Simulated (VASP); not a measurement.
# Al8N7 (a cell with a defect) in VASP: single point with LDA

Aim: the single point of Al8N7 (a cell with a defect) with LDA.

Program: VASP 6.6.1. These are calculated values, not measurements. Logs are shortened: lines on timing, memory, paths and dates and some standing lists are left out, and cuts for length are marked.

**1. The cell of the first run**

The cell holds a defect, 15 atoms: a = 5.672 Å, b = 5.672 Å, c = 5.672 Å, α = 60.00°, β = 60.00°, γ = 60.00°.

**2. Single point, LDA**

The input, INCAR:

```
SYSTEM = Al8N7
ALGO = Normal
EDIFF = 1E-6
ENCUT = 520
GGA = CA
GGA_COMPAT = .FALSE.
ISIF = 2
ISMEAR = 0
LASPH = .TRUE.
LCHARG = .FALSE.
LREAL = .FALSE.
LWAVE = .FALSE.
NBANDS = 42
NELECT = 56.0
NELM = 120
PREC = Accurate
SIGMA = 0.05
```

The input, KPOINTS:

```
k-points
0
G
  4 4 4
  0 0 0
```

The input, POSCAR:

```
Al8N7
1.0
   -4.0109247379      4.0109247379      0.0000000000
   -4.0109247379      0.0000000000      4.0109247379
    0.0000000000      4.0109247379      4.0109247379
Al N
8 7
Direct
    0.7500000000      0.7500000000      0.7500000000
    0.2500000000      0.7500000000      0.7500000000
    0.7500000000      0.2500000000      0.7500000000
    0.7500000000      0.7500000000      0.2500000000
    0.2500000000      0.2500000000      0.7500000000
    0.2500000000      0.7500000000      0.2500000000
    0.7500000000      0.2500000000      0.2500000000
    0.2500000000      0.2500000000      0.2500000000
    0.3905824415      0.9844175585      0.4844175585
    1.0000000000      0.5000000000      0.5000000000
    1.0000000000      1.0000000000      0.0000000000
    0.5000000000      0.5000000000      0.5000000000
    0.5000000000      1.0000000000      0.0000000000
    1.0000000000      0.5000000000      0.0000000000
    0.5000000000      0.5000000000      0.0000000000
```

Potentials or basis: VASP PAW LDA potentials, release 64 (Al, N).

The run is started by

```console
cat potpaw_LDA.64/Al/POTCAR potpaw_LDA.64/N/POTCAR > POTCAR
mpirun -np 1 vasp_std > vasp.out
```

OUTCAR:

```text
SYSTEM = Al8N7
   EDIFF = 1E-6
   ENCUT = 520
   GGA = CA
   ISIF = 2
   ISMEAR = 0
   LASPH = .TRUE.
   LREAL = .FALSE.
   NELECT = 56.0
   NELM = 120
   PREC = Accurate

 ion  position               nearest neighbor table
   1  0.750  0.750  0.750-  10 2.01  13 2.01  14 2.01  15 2.01   9 2.56   4 2.84   2 2.84   3 2.84
                             4 2.84   6 2.84   7 2.84   3 2.84   5 2.84   7 2.84   2 2.84   5 2.84
   2  0.250  0.750  0.750-   9 1.59  11 2.01  12 2.01  14 2.01  15 2.01   6 2.84   1 2.84   5 2.84
                             4 2.84   6 2.84   8 2.84   3 2.84   5 2.84   8 2.84   1 2.84   3 2.84
   3  0.750  0.250  0.750-  10 2.01  11 2.01  12 2.01  13 2.01  15 2.01   7 2.84   1 2.84   5 2.84
                             4 2.84   7 2.84   8 2.84   1 2.84   2 2.84   4 2.84   2 2.84   5 2.84
   4  0.750  0.750  0.250-  10 2.01  11 2.01  12 2.01  13 2.01  14 2.01   9 2.01   1 2.84   6 2.84
                             7 2.84   1 2.84   2 2.84   3 2.84   3 2.84   7 2.84   8 2.84   2 2.84
   5  0.250  0.250  0.750-  10 2.01  11 2.01  12 2.01  13 2.01  14 2.01   9 2.25   2 2.84   3 2.84
                             8 2.84   6 2.84   7 2.84   8 2.84   1 2.84   2 2.84   6 2.84   1 2.84
   6  0.250  0.750  0.250-  10 2.01  11 2.01  12 2.01  13 2.01  15 2.01   8 2.84   2 2.84   4 2.84
                             1 2.84   2 2.84   5 2.84   5 2.84   7 2.84   8 2.84   1 2.84   4 2.84
   7  0.750  0.250  0.250-  11 2.01  12 2.01  14 2.01  15 2.01   9 2.56   8 2.84   3 2.84   4 2.84
                             1 2.84   3 2.84   5 2.84   1 2.84   4 2.84   6 2.84   5 2.84   6 2.84
   8  0.250  0.250  0.250-   9 1.59  10 2.01  13 2.01  14 2.01  15 2.01   7 2.84   5 2.84   6 2.84
                             2 2.84   3 2.84   5 2.84   2 2.84   4 2.84   6 2.84   3 2.84   4 2.84
   9  0.391  0.984  0.484-   2 1.59   8 1.59   4 2.01   5 2.25   7 2.56   1 2.56
  10  0.000  0.500  0.500-   1 2.01   3 2.01   4 2.01   5 2.01   6 2.01   8 2.01
  11  0.000  0.000  0.000-   2 2.01   3 2.01   4 2.01   5 2.01   6 2.01   7 2.01
  12  0.500  0.500  0.500-   2 2.01   3 2.01   4 2.01   5 2.01   6 2.01   7 2.01
  13  0.500  0.000  0.000-   1 2.01   3 2.01   4 2.01   5 2.01   6 2.01   8 2.01
  14  0.000  0.500  0.000-   1 2.01   2 2.01   4 2.01   5 2.01   7 2.01   8 2.01
  15  0.500  0.500  0.000-   1 2.01   2 2.01   3 2.01   6 2.01   7 2.01   8 2.01

  LATTYP: Found a face centered cubic cell.
 ALAT       =     8.0218494758

  Lattice vectors:

 A1 = (  -4.0109247379,   4.0109247379,   0.0000000000)
 A2 = (  -4.0109247379,   0.0000000000,   4.0109247379)
 A3 = (   0.0000000000,   4.0109247379,   4.0109247379)

Analysis of symmetry for initial positions (statically):
=====================================================================
 Subroutine PRICEL returns:
 Original cell was already a primitive cell.

 Routine SETGRP: Setting up the symmetry group for a
 face centered cubic supercell.

 Subroutine GETGRP returns: Found  2 space group operations
 (whereof  1 operations were pure point group operations)
 out of a pool of 48 trial point group operations.

The static configuration has the point symmetry C_1 .
 The point group associated with its full space group is C_1h.

Analysis of symmetry for dynamics (positions and initial velocities):
=====================================================================
 Subroutine PRICEL returns:
 Original cell was already a primitive cell.

 Routine SETGRP: Setting up the symmetry group for a
 face centered cubic supercell.

 Subroutine GETGRP returns: Found  2 space group operations
 (whereof  1 operations were pure point group operations)
 out of a pool of 48 trial point group operations.

The dynamic configuration has the point symmetry C_1 .
 The point group associated with its full space group is C_1h.

 Subroutine INISYM returns: Found  2 space group operations
 (whereof  1 operations are pure point group operations),
 and found     1 'primitive' translations

----------------------------------------------------------------------------------------

                                     Primitive cell

  volume of cell :     129.0516

  direct lattice vectors                    reciprocal lattice vectors
    -4.010924738  4.010924738  0.000000000    -0.124659532  0.124659532 -0.124659532
    -4.010924738  0.000000000  4.010924738    -0.124659532 -0.124659532  0.124659532
     0.000000000  4.010924738  4.010924738     0.124659532  0.124659532  0.124659532

  length of vectors
[... 57 lines left out ...]

 Subroutine IBZKPT returns following result:
 ===========================================

 Found     24 irreducible k-points:

 Following reciprocal coordinates:
            Coordinates               Weight
  0.000000  0.000000  0.000000      1.000000
  0.250000  0.000000  0.000000      2.000000
  0.000000  0.250000  0.000000      4.000000
  0.250000  0.250000  0.250000      2.000000
  0.500000  0.000000  0.000000      1.000000
  0.000000  0.500000  0.000000      2.000000
[... 16 lines left out ...]
 -0.250000  0.500000  0.250000      4.000000
  0.500000  0.250000 -0.250000      2.000000
   k-points           NKPTS =     24   k-points in BZ     NKDIM =     24   number of bands    NBANDS=     42
   number of dos      NEDOS =    301   number of ions     NIONS =     15
   total plane-waves  NPLWV =  74088
   dimension x,y,z NGX =    42 NGY =   42 NGZ =   42
   dimension x,y,z NGXF=    84 NGYF=   84 NGZF=   84
   ions per type =               8   7
   NGX,Y,Z   is equivalent  to a cutoff of  12.31, 12.31, 12.31 a.u.
   NGXF,Y,Z  is equivalent  to a cutoff of  24.62, 24.62, 24.62 a.u.
 SYSTEM =  Al8N7
   PREC   = accura    normal or accurate (medium, high low for compatibility)
   ISTART =      0    job   : 0-new  1-cont  2-samecut
   ICHARG =      2    charge: 1-file 2-atom 10-const
   ISPIN  =      1    spin polarized calculation?
   LNONCOLLINEAR =      F non collinear calculations
   LSORBIT =      F    spin-orbit coupling
   LASPH  =      T    aspherical Exc in radial PAW
   ENCUT  =  520.0 eV  38.22 Ry    6.18 a.u.  10.55 10.55 10.55*2*pi/ulx,y,z
   NELM   =    120;   NELMIN=  2; NELMDL= -5     # of ELM steps
   EDIFF  = 0.1E-05   stopping-criterion for ELM
   LREAL  =      F    real-space projection
   EDIFFG = 0.1E-04   stopping-criterion for IOM
   NSW    =      0    number of steps for IOM
   IBRION =     -1    ionic relax: 0-MD 1-quasi-New 2-CG
   NFREE  =      0    steps in history (QN), initial steepest desc. (CG)
   ISIF   =      2    stress and relaxation
   ISYM   =      2    0-nonsym 1-usesym 2-fastsym
   POTIM  = 0.5000    time-step for ionic-motion
   TEBEG  =    0.0;   TEEND  =   0.0 temperature during run
   PSTRESS=    0.0 pullay stress
   NELECT =      56.0000    total number of electrons
   NUPDOWN=      -1.0000    fix difference up-down
   EMIN   =  10.00;   EMAX   =-10.00  energy-range for DOS
   EFERMI =   0.00;   METHOD = LEGACY
   ISMEAR =     0;   SIGMA  =   0.05  broadening in eV -4-tet -1-fermi 0-gaus
   EFERMI_NEDOS =   21; number of points for ismear=-14 and -15
   IALGO  =     38    algorithm
   IMIX   =      4    mixing-type and parameters
     AMIX     =   0.40;   BMIX     =  1.00
     AMIX_MAG =   1.60;   BMIX_MAG =  1.00
  volume/ion in A,a.u.               =       8.60        58.06
  Fermi-wavevector in a.u.,A,eV,Ry     =   1.239414  2.342152 20.900543  1.536147
  Thomas-Fermi vector in A             =   2.373898
   LORBIT       =      0    0 simple, 1 ext, 2 COOP (PROOUT), +10 PAW based schemes
   GGA     = CA    functional components
   LHFCALC =     F    Hartree Fock is set to
   AEXX    =    0.0000 exact exchange contribution
   IVDW    =     0    specifies the selected vdW correction
   LEPSILON=     F    determine dielectric tensor
   LRPA    =     F    only Hartree local field effects (RPA)
 non-spin polarized calculation
 Gauss-broadening in eV      SIGMA  =   0.05
  energy-cutoff  :      520.00
  volume of cell :      129.05
 maximum number of plane-waves:      3511
   NGX = 21   NGY = 21   NGZ = 21

 number of electron      55.9999992 magnetization

 Free energy of the ion-electron system (eV)
  ---------------------------------------------------
  ext. energy  EPLUGINS =         0.00000000
  ---------------------------------------------------
  free energy    TOTEN  =      -142.70308040 eV

  energy without entropy =     -142.69804371  energy(sigma->0) =     -142.70056205

 E-fermi :   9.1082     XC(G=0): -12.1432

 val. band max:        9.0925229758   @ k =   0.2500   0.2500   0.0000
 cond. band min:       9.1137387739   @ k =   0.0000   0.5000   0.0000
 fundamental gap:      0.0212157981
 Fermi energy:         9.1082257213

 k-point     1 :       0.0000    0.0000    0.0000
  band No.  band energies     occupation
      1      -7.6431      2.00000
      2      -4.8398      2.00000
      3      -4.6026      2.00000
      4      -4.5710      2.00000
      5      -3.8068      2.00000
      6      -3.6209      2.00000
[... 1021 lines left out ...]
     39      18.6389      0.00000
     40      18.8881      0.00000
 [bands above 40 left out]

------------------------ aborting loop because EDIFF is reached ----------------------------------------

  FORCE on cell =-STRESS in cart. coord.  units (eV):
  Direction    XX          YY          ZZ          XY          YZ          ZX
  --------------------------------------------------------------------------------------
  -------------------------------------------------------------------------------------
  Total      -24.7073995    -24.7073995    -32.3770209      8.2139785     -0.4588329      0.4588329
  in kB     -306.7425937   -306.7425937   -401.9610143    101.9766195     -5.6964152      5.6964151
  external PRESSURE =    -338.4820672 kB  Pullay stress =       0.0000000 kB

 VOLUME and BASIS-vectors are now :
 -----------------------------------------------------------------------------
  energy-cutoff  :      520.00
  volume of cell :      129.05
      direct lattice vectors                 reciprocal lattice vectors
    -4.010924738  4.010924738  0.000000000    -0.124659532  0.124659532 -0.124659532
    -4.010924738  0.000000000  4.010924738    -0.124659532 -0.124659532  0.124659532
     0.000000000  4.010924738  4.010924738     0.124659532  0.124659532  0.124659532

 POSITION                                       TOTAL-FORCE (eV/Angst)
 -----------------------------------------------------------------------------------
     -6.01639      6.01639      6.01639         3.125974      1.259784     -0.028284
     -4.01092      4.01092      6.01639         7.699256      5.064675      0.580360
     -4.01092      6.01639      4.01092         0.099331     -0.099331      2.901379
     -6.01639      4.01092      4.01092         0.427494     -0.427494     -0.724355
     -2.00546      4.01092      4.01092         0.367623     -0.367623      0.620050
     -4.01092      2.00546      4.01092        -0.039339      0.039339     -2.896915
     -4.01092      4.01092      2.00546        -1.259784     -3.125974     -0.028284
     -2.00546      2.00546      2.00546        -5.064675     -7.699256      0.580360
     -5.51502      3.50956      5.89139        -6.299107      6.299107      0.370860
     -2.00546      2.00546      4.01092        -0.204616     -0.572962      1.093997
      0.00000      0.00000      0.00000         0.572962      0.204616      1.093997
     -4.01092      4.01092      4.01092         1.105651      0.316441     -1.781230
     -2.00546      2.00546      0.00000        -0.316441     -1.105651     -1.781230
     -2.00546      0.00000      2.00546        -0.077298      0.077298      0.000472
     -4.01092      2.00546      2.00546        -0.137031      0.137031     -0.001176
 -----------------------------------------------------------------------------------
    total drift:                                0.000087     -0.000087     -0.000065

  FREE ENERGIE OF THE ION-ELECTRON SYSTEM (eV)
  ---------------------------------------------------
  free  energy   TOTEN  =      -142.7030804010 eV

  energy  without entropy=     -142.6980437063  energy(sigma->0) =     -142.70056205
```

Wall time 2.2 min (1 thread of Intel Xeon 8481C, shared host); peak memory 0.26 GiB.

Results:

* Free energy: -142.7031 eV
* Largest force: 9.234 eV/Å

Forces on the atoms (eV/Å):
```
Al   3.126  1.260 -0.028
Al   7.699  5.065  0.580
Al   0.099 -0.099  2.901
Al   0.427 -0.427 -0.724
Al   0.368 -0.368  0.620
Al  -0.039  0.039 -2.897
Al  -1.260 -3.126 -0.028
Al  -5.065 -7.699  0.580
N   -6.299  6.299  0.371
N   -0.205 -0.573  1.094
N    0.573  0.205  1.094
N    1.106  0.316 -1.781
N   -0.316 -1.106 -1.781
N   -0.077  0.077  0.000
N   -0.137  0.137 -0.001
```

Caveat: the cell carries a net charge on a neutralising background, which shifts energy and pressure; the cell is charged against a uniform background, so pressure and absolute levels hang on convention.
